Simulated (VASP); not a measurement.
**PrMgH: relaxation of cell and atoms with PBE**

Crystal: PrMgH.

```xyz
3
Lattice="3.5870 0.0000 0.0000 0.0000 3.5870 0.0000 0.0000 0.0000 3.7832" Properties=species:S:1:pos:R:3 pbc="T T T"
Pr    0.0000    0.0000    0.0000
Mg    1.7935    1.7935    1.8916
H     1.7935    1.7935    0.0000
```

The cell was generated, and may not be a known phase.

* Program: VASP 6.6.1
* Task: relaxation of cell and atoms
* Functional: PBE
* Potentials or basis: VASP PAW PBE potentials, release 64 (Pr, Mg, H)
* Cutoff: 600 eV
* k mesh: 6 × 6 × 4
* Occupations: gaussian, width 0.1 eV
* Spin: no spin polarisation
* Dipole correction: no
* Further INCAR settings: ALGO = Normal; EDIFF = 1e-07; IBRION = 2; EDIFFG = -0.04; NSW = 90; ISIF = 3

```
Relaxed volume                        : 17.84 Å³/atom
Relaxed cell                          : a = 3.354 Å, b = 3.354 Å, c = 4.757 Å, α = 90.00°, β = 90.00°, γ = 90.00°
Space group after relaxing (to 0.1 Å) : P4/mmm (No. 123)
Energy gained by relaxing             : 127.2 meV/atom
Ionic steps                           : 16
Pressure after relaxing               : 0.1 GPa
Band gap on the k mesh                : zero (bands 8 and 9 overlap by 0.12 eV)
```

Stress tensor (GPa, compression positive):
```
 0.27  0.00  0.00
 0.00  0.27  0.00
 0.00  0.00 -0.13
```

Step by step:
```tsv
step	energy change (eV)	largest force (eV/Å)	pressure (GPa)	volume (Å³)
1	0.0000	0.0000	9.19	48.68
2	-0.3328	0.0000	3.91	55.49
3	-0.2531	0.0000	1.71	63.27
4	0.4955	0.0000	-1.65	80.67
5	0.1501	0.0000	-6.38	73.70
6	-0.2723	0.0000	6.93	65.80
7	-0.1352	0.0000	0.59	69.68
8	0.0426	0.0000	-5.04	70.27
9	-0.2723	0.0000	-2.80	60.36
10	-0.2650	0.0000	-2.77	57.83
11	-0.3068	0.0000	1.08	52.98
12	-0.3083	0.0000	0.25	53.80
13	-0.3495	0.0000	0.68	53.09
14	-0.3715	0.0000	1.81	51.80
15	-0.3780	0.0000	-0.77	54.59
16	-0.3816	0.0000	0.13	53.52
```

Final structure:
```
CELL_PARAMETERS angstrom
3.35393 0.00000 0.00000
0.00000 3.35393 0.00000
0.00000 0.00000 4.75749
ATOMIC_POSITIONS crystal
Pr 0.00000 0.00000 0.00000
Mg 0.50000 0.50000 0.50000
H 0.50000 0.50000 0.00000
```

Levels at points of the mesh, in eV from the Fermi level:
```
           k point  band 5  band 6  band 7  band 8  band 9  band 10  band 11  band 12
(0.00, 0.00, 0.00)   -6.89   -3.37   -0.68   -0.14    0.03     0.10     0.10     0.35
(0.50, 0.00, 0.00)   -3.96   -2.19   -1.10   -0.69    0.06     0.09     0.14     0.24
(0.50, 0.50, 0.00)   -6.48   -0.13   -0.04   -0.04    0.21     0.21     0.35     0.45
(0.00, 0.00, 0.50)   -6.29   -3.42   -0.52   -0.02   -0.02     0.11     0.11     0.35
(0.50, 0.00, 0.50)   -3.60   -3.24   -0.59   -0.35    0.08     0.11     0.23     0.33
(0.50, 0.50, 0.50)   -6.33   -1.14   -1.14   -0.42    0.17     0.17     0.25     0.27
```

It took 31 min on 1 thread of Intel Xeon 8259CL, on a shared host, peak memory 0.23 GiB.

Caveat: the k points lie up to 0.33 Å⁻¹ apart in the final cell; a cell axis changed by over 15 % at a fixed basis, so the end point is rough; spin-orbit coupling is left out, which moves the levels of the heavy elements; semilocal functionals describe open f shells poorly, which spoils levels, moments and volumes. Spin polarisation is off, so any magnetic state and its effect on volume and gap are missing.
